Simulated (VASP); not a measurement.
# SnO (Cm) in VASP: notebook

The runs below take SnO through single point, with PBE+D3(BJ).

Program: VASP 6.6.1. These are calculated values, not measurements. Logs are shortened: lines on timing, memory, paths and dates and some standing lists are left out, and cuts for length are marked.

## (1) The cell of the first run

It takes space group Cm (No. 8, monoclinic). Conventional cell: a = 5.426 Å, b = 5.426 Å, c = 4.762 Å, α = 90.00°, β = 90.00°, γ = 90.00°. Sn (site symmetry m) has 4 O at 2.20 to 2.45 Å within 2.9 Å. Sn (site symmetry m) has 4 O at 2.04 to 2.31 Å within 2.7 Å. Within 2.7 Å of O (site symmetry 1) lie 4 Sn at 2.04 to 2.45 Å.

## (2) Single point, PBE+D3(BJ) (all Sn atoms moved +0.263 Å, as atom 1 along Cartesian [1 1 1])

File INCAR:

```
SYSTEM = SnO
PREC = Accurate
ENCUT = 520
EDIFF = 1E-7
ISMEAR = 0
SIGMA = 0.15
LREAL = .False.
LASPH = .True.
NELM = 60
ALGO = Normal
ISIF = 2
LWAVE = .False.
LCHARG = .False.
GGA = PE
IVDW = 12
NBANDS = 28
```

File KPOINTS:

```
Automatic mesh
0
Gamma
  12 12 10
  0 0 0
```

File POSCAR:

```
SnO
1.0
    3.8370963230      0.0000000000      0.0000000000
    0.0000000000      3.8370963230      0.0000000000
    0.0000000000      0.0000000000      4.7621286275
Sn O
2 2
Direct
    0.0394971700      0.5394971700      0.2750671482
    0.5394971700      0.0394971700      0.7885827266
    0.0000000000      0.0000000000      0.0000000000
    0.5000000000      0.5000000000      0.0000000000
```

Potentials or basis: VASP PAW PBE potentials, release 64 (Sn_d, O).

Run with:

```sh
$ cat potpaw_PBE.64/Sn_d/POTCAR potpaw_PBE.64/O/POTCAR > POTCAR
$ mpirun -np 1 vasp_std > vasp.out
```

OUTCAR:

```text
SYSTEM = SnO
   PREC = Accurate
   ENCUT = 520
   EDIFF = 1E-7
   ISMEAR = 0
   LREAL = .False.
   LASPH = .True.
   NELM = 60
   ISIF = 2
   GGA = PE
   IVDW = 12
 IVDW          = 12

 ion  position               nearest neighbor table
   1  0.039  0.539  0.275-   3 2.20   4 2.20   3 2.45   4 2.45   2 3.57   2 3.57   2 3.57   2 3.57
                             2 3.65   2 3.65   2 3.65   2 3.65
   2  0.539  0.039  0.789-   3 2.04   4 2.04   4 2.31   3 2.31   1 3.57   1 3.57   1 3.57   1 3.57
                             1 3.65   1 3.65   1 3.65   1 3.65
   3  0.000  0.000  0.000-   2 2.04   1 2.20   2 2.31   1 2.45
   4  0.500  0.500  0.000-   2 2.04   1 2.20   2 2.31   1 2.45

  LATTYP: Found a simple tetragonal cell.
 ALAT       =     3.8370963230
 C/A-ratio  =     1.2410761228

  Lattice vectors:

 A1 = (   3.8370963230,   0.0000000000,   0.0000000000)
 A2 = (   0.0000000000,   3.8370963230,   0.0000000000)
 A3 = (   0.0000000000,   0.0000000000,   4.7621286275)

Analysis of symmetry for initial positions (statically):
=====================================================================
 Subroutine PRICEL returns:
 Original cell was already a primitive cell.

 Routine SETGRP: Setting up the symmetry group for a
 simple tetragonal supercell.

 Subroutine GETGRP returns: Found  2 space group operations
 (whereof  1 operations were pure point group operations)
 out of a pool of 16 trial point group operations.

The static configuration has the point symmetry C_1 .
 The point group associated with its full space group is C_1h.

Analysis of symmetry for dynamics (positions and initial velocities):
=====================================================================
 Subroutine PRICEL returns:
 Original cell was already a primitive cell.

 Routine SETGRP: Setting up the symmetry group for a
 simple tetragonal supercell.

 Subroutine GETGRP returns: Found  2 space group operations
 (whereof  1 operations were pure point group operations)
 out of a pool of 16 trial point group operations.

The dynamic configuration has the point symmetry C_1 .
 The point group associated with its full space group is C_1h.

 Subroutine INISYM returns: Found  2 space group operations
 (whereof  1 operations are pure point group operations),
 and found     1 'primitive' translations

----------------------------------------------------------------------------------------

                                     Primitive cell

  volume of cell :      70.1143

  direct lattice vectors                    reciprocal lattice vectors
     3.837096323  0.000000000  0.000000000     0.260613734  0.000000000  0.000000000
     0.000000000  3.837096323  0.000000000     0.000000000  0.260613734  0.000000000
[... 96 lines left out ...]
   ISYM   =      2    0-nonsym 1-usesym 2-fastsym
   POTIM  = 0.5000    time-step for ionic-motion
   TEBEG  =    0.0;   TEEND  =   0.0 temperature during run
   PSTRESS=    0.0 pullay stress
   NELECT =      40.0000    total number of electrons
   NUPDOWN=      -1.0000    fix difference up-down
   EMIN   =  10.00;   EMAX   =-10.00  energy-range for DOS
   EFERMI =   0.00;   METHOD = LEGACY
   ISMEAR =     0;   SIGMA  =   0.15  broadening in eV -4-tet -1-fermi 0-gaus
   EFERMI_NEDOS =   21; number of points for ismear=-14 and -15
   IALGO  =     38    algorithm
   IMIX   =      4    mixing-type and parameters
     AMIX     =   0.40;   BMIX     =  1.00
     AMIX_MAG =   1.60;   BMIX_MAG =  1.00
  volume/ion in A,a.u.               =      17.53       118.29
  Fermi-wavevector in a.u.,A,eV,Ry     =   1.357769  2.565812 25.082850  1.843537
  Thomas-Fermi vector in A             =   2.484660
   LORBIT       =      0    0 simple, 1 ext, 2 COOP (PROOUT), +10 PAW based schemes
   GGA     = PE    functional components
   LHFCALC =     F    Hartree Fock is set to
   AEXX    =    0.0000 exact exchange contribution
   IVDW    =    12    specifies the selected vdW correction
   LEPSILON=     F    determine dielectric tensor
   LRPA    =     F    only Hartree local field effects (RPA)
 non-spin polarized calculation
 Gauss-broadening in eV      SIGMA  =   0.15
  energy-cutoff  :      520.00
  volume of cell :       70.11
 maximum number of plane-waves:      1912
 NGX is ok and might be reduce to    30
   NGX = 15   NGY = 15   NGZ = 17

 number of electron      40.0000006 magnetization

 Free energy of the ion-electron system (eV)
  ---------------------------------------------------
  ext. energy  EPLUGINS =         0.00000000
  ---------------------------------------------------
  free energy    TOTEN  =       -22.35074188 eV

  energy without entropy =      -22.34963207  energy(sigma->0) =      -22.35018697

 E-fermi :   7.1586     XC(G=0): -10.2709

 val. band max:        7.0921302103   @ k =   0.5000   0.5000   0.0000
 cond. band min:       7.2302294044   @ k =   0.5000   0.5000   0.1000
 fundamental gap:      0.1380991941
 Fermi energy:         7.1585794789

 k-point     1 :       0.0000    0.0000    0.0000
  band No.  band energies     occupation
      1     -14.9468      2.00000
      2     -14.6071      2.00000
      3     -14.5858      2.00000
      4     -14.5498      2.00000
      5     -14.5140      2.00000
      6     -14.4842      2.00000
[... 733 lines left out ...]
     27      15.4124      0.00000
     28      15.7312      0.00000

 [... further k-points ...]

------------------------ aborting loop because EDIFF is reached ----------------------------------------

 Edisp (eV)   -0.93923

 E8    (eV) :    -0.4077

  FORCE on cell =-STRESS in cart. coord.  units (eV):
  Direction    XX          YY          ZZ          XY          YZ          ZX
  --------------------------------------------------------------------------------------
  -------------------------------------------------------------------------------------
  Total       1.56335     1.56335     0.71516    -0.20237     0.57067     0.57067
  in kB      35.72409    35.72409    16.34207    -4.62446    13.04037    13.04033
  external pressure =       29.26 kB  Pullay stress =        0.00 kB

 VOLUME and BASIS-vectors are now :
 -----------------------------------------------------------------------------
  energy-cutoff  :      520.00
  volume of cell :       70.11
      direct lattice vectors                 reciprocal lattice vectors
     3.837096323  0.000000000  0.000000000     0.260613734  0.000000000  0.000000000
     0.000000000  3.837096323  0.000000000     0.000000000  0.260613734  0.000000000
     0.000000000  0.000000000  4.762128628     0.000000000  0.000000000  0.209990128

 POSITION                                       TOTAL-FORCE (eV/Angst)
 -----------------------------------------------------------------------------------
      0.15155      2.07010      1.30991        -0.243804     -0.243804     -0.535666
      2.07010      0.15155      3.75533        -1.003983     -1.003983     -1.748862
      0.00000      0.00000      0.00000         1.087089      0.160698      1.142264
      1.91855      1.91855      0.00000         0.160698      1.087089      1.142264
 -----------------------------------------------------------------------------------
    total drift:                                0.000277      0.000277      0.001012

  FREE ENERGIE OF THE ION-ELECTRON SYSTEM (eV)
  ---------------------------------------------------
  free  energy   TOTEN  =       -23.2899730634 eV

  energy  without entropy=      -23.2888632547  energy(sigma->0) =      -23.28941816
```

Run time: 8.5 min. Hardware: 1 thread of Intel Xeon Platinum 8488C (Sapphire Rapids), shared host; peak memory 0.66 GiB.

Results:

* Free energy: -23.2900 eV
* Pressure: 2.9 GPa
* Largest force: 2.253 eV/Å
* Dispersion energy per atom: -0.235 eV

Forces in eV/Å, atoms in the order of the input:
```
Sn  -0.244 -0.244 -0.536
Sn  -1.004 -1.004 -1.749
O    1.087  0.161  1.142
O    0.161  1.087  1.142
```

Levels at points of the mesh, in eV from the Fermi level:
| k point | band 16 | band 17 | band 18 | band 19 | band 20 | band 21 | band 22 | band 23 | band 24 | band 25 |
| --- | --- | --- | --- | --- | --- | --- | --- | --- | --- | --- |
| (0.00, 0.00, 0.00) | -5.98 | -3.71 | -3.07 | -2.97 | -0.14 | 2.15 | 3.71 | 4.26 | 5.16 | 6.08 |
| (0.50, 0.00, 0.00) | -5.04 | -4.64 | -4.33 | -2.95 | -2.59 | 2.99 | 3.22 | 5.25 | 5.60 | 6.47 |
| (0.50, 0.50, 0.00) | -4.93 | -2.65 | -2.37 | -2.34 | -1.56 | -0.07 | -0.07 | 3.85 | 4.71 | 7.51 |
| (0.00, 0.00, 0.50) | -3.80 | -3.16 | -2.99 | -2.98 | -2.13 | 1.61 | 2.58 | 2.88 | 3.58 | 7.95 |
| (0.50, 0.00, 0.50) | -5.25 | -4.93 | -4.41 | -2.10 | -1.40 | 2.33 | 2.76 | 4.63 | 5.54 | 6.74 |
| (0.50, 0.50, 0.50) | -5.44 | -3.26 | -2.64 | -2.39 | -2.34 | 2.01 | 2.15 | 4.27 | 4.39 | 5.28 |

Caveat: the cell differs from its parent crystal (all Sn atoms moved +0.263 Å, as atom 1 along Cartesian [1 1 1]); spin-orbit coupling is left out, which moves the levels of the heavy elements; pairwise dispersion overbinds metals, which lowers pressure and volume; forces of over 1 eV/Å act on the atoms, so gaps and moduli don't describe the material at rest.

## (3) Single point, PBE+D3(BJ) (all Sn atoms moved +0.188 Å, as atom 1 along Cartesian [1 1 1])

File INCAR:

```
SYSTEM = SnO
ALGO     = Normal         ! electronic algorithm
EDIFF    = 1E-7           ! SCF threshold, eV
ENCUT    = 520            ! plane-wave cutoff, eV
GGA      = PE             ! functional
ISIF     = 2              ! what is computed and relaxed
ISMEAR   = 0              ! smearing method
IVDW     = 12             ! dispersion correction
LASPH    = .True.         ! aspherical terms in the spheres
LCHARG   = .False.        ! write CHGCAR
LREAL    = .False.        ! projectors in reciprocal space
LWAVE    = .False.        ! write WAVECAR
NBANDS   = 28             ! bands
NELM     = 60             ! most SCF steps
PREC     = Accurate       ! precision mode
SIGMA    = 0.15           ! smearing width, eV
```

File KPOINTS:

```
k-points
0
Gamma
  12 12 10
  0 0 0
```

Changes to POSCAR since step 2:

```diff
@@ -8,4 +8,4 @@
 Direct
-    0.0394971700      0.5394971700      0.2750671482
-    0.5394971700      0.0394971700      0.7885827266
+    0.0282122643      0.5282122643      0.2659743090
+    0.5282122643      0.0282122643      0.7794898874
     0.0000000000      0.0000000000      0.0000000000
```

Potentials or basis: VASP PAW PBE potentials, release 64 (Sn_d, O).

Run with:

```sh
$ cat potpaw_PBE.64/Sn_d/POTCAR potpaw_PBE.64/O/POTCAR > POTCAR
$ mpirun -np 1 vasp_std > vasp.out
```

Wall time 9.3 min (1 thread of Intel Xeon Platinum 8488C (Sapphire Rapids), shared host); peak memory 0.66 GiB.

Results (log left out):

* Free energy: -23.4618 eV
* Pressure: 1.6 GPa
* Largest force: 1.409 eV/Å
* Dispersion energy per atom: -0.235 eV

Forces in eV/Å, atoms in the order of the input:
```
Sn  -0.223 -0.223 -0.429
Sn  -0.603 -0.603 -1.122
O    0.639  0.186  0.775
O    0.186  0.639  0.775
```

Stress tensor (GPa, compression positive):
```
 1.88 -0.18  0.66
-0.18  1.88  0.66
 0.66  0.66  0.93
```

Levels at points of the mesh, in eV from the Fermi level:
```csv
k point,band 16,band 17,band 18,band 19,band 20,band 21,band 22,band 23,band 24,band 25
"(0.00, 0.00, 0.00)",-6.07,-3.61,-3.11,-3.03,-0.13,2.10,3.92,4.33,5.03,5.93
"(0.50, 0.00, 0.00)",-5.01,-4.71,-4.46,-2.90,-2.64,3.06,3.23,5.34,5.70,6.28
"(0.50, 0.50, 0.00)",-4.98,-2.61,-2.39,-2.25,-1.67,-0.08,-0.08,4.04,4.68,7.43
"(0.00, 0.00, 0.50)",-3.70,-3.17,-3.05,-3.03,-2.15,1.61,2.64,2.81,3.53,7.98
"(0.50, 0.00, 0.50)",-5.31,-4.90,-4.51,-2.02,-1.51,2.41,2.72,4.78,5.48,6.63
"(0.50, 0.50, 0.50)",-5.50,-3.14,-2.61,-2.51,-2.39,2.11,2.19,4.21,4.26,5.35
```

Caveat: the cell differs from its parent crystal (all Sn atoms moved +0.188 Å, as atom 1 along Cartesian [1 1 1]); spin-orbit coupling is left out, which moves the levels of the heavy elements; pairwise dispersion overbinds metals, which lowers pressure and volume; forces of over 1 eV/Å act on the atoms, so gaps and moduli don't describe the material at rest.

(Continued in part 2 of 2.)
